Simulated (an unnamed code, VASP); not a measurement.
P: VASP beside the unnamed code

```
CELL_PARAMETERS angstrom
-3.31043 0.00000 0.00000
0.00000 0.00000 -4.55777
-0.27576 -11.28544 0.37966
ATOMIC_POSITIONS crystal
P 0.92969 0.15659 0.84407
P 0.47134 0.11494 0.34407
P 0.97134 0.44238 0.34407
P 0.42969 0.48403 0.84407
P 0.94536 0.96836 0.65593
P 0.48701 0.92671 0.15593
P 0.98701 0.59927 0.15593
P 0.44536 0.64092 0.65593
```

Alike in both runs: task single point; functional PBE; k mesh 10 × 7 × 3; occupations gaussian, width 0.03 eV; no spin polarisation.

```csv
,VASP,unnamed code
version,VASP 6.6.1,unnamed code
potentials or method,"VASP PAW PBE potentials, release 64 (P)","scalar-relativistic, plane waves, PAW"
plane-wave cutoff (eV),520,420
valence electrons in the cell,40,40
```

The unnamed code gave:

| Item | Value |
| --- | --- |
| gap on the k mesh at the Fermi level (eV) | 0.16 |
| least direct gap on the mesh (eV) | 0.16 |
| pressure (GPa) | 0.0 |
| traceless stress, the component that is largest in VASP (GPa) | -0.10 |
| rms of the force components (eV/Å) | 0.008 |

Question: Estimate VASP's values.

Answer: gap on the k mesh at the Fermi level (eV): 0.18; least direct gap on the mesh (eV): 0.18; pressure (GPa): -0.3; traceless stress, the component that is largest in VASP (GPa): -0.10; rms of the force components (eV/Å): 0.032.

Atom by atom the forces differ by 0.030 eV/Å (rms over components). With one functional, cell and mesh, what is left measures potentials, basis and numerics.

Cost of the runs:

- unnamed code: 20 s of wall time on 2 threads of an Intel Xeon Platinum 8259CL (Skylake/Cascade Lake), started by `dft run input.yaml --threads 2 --pin off --max-ram 5120MiB --backend cpu --events-out ev --progress --plain --runs-dir out`.

Each run was timed once on a host shared with other jobs, which can slow it. A time includes anything else that the run computed. The unnamed code was a development build. These times show the scale of the cost.
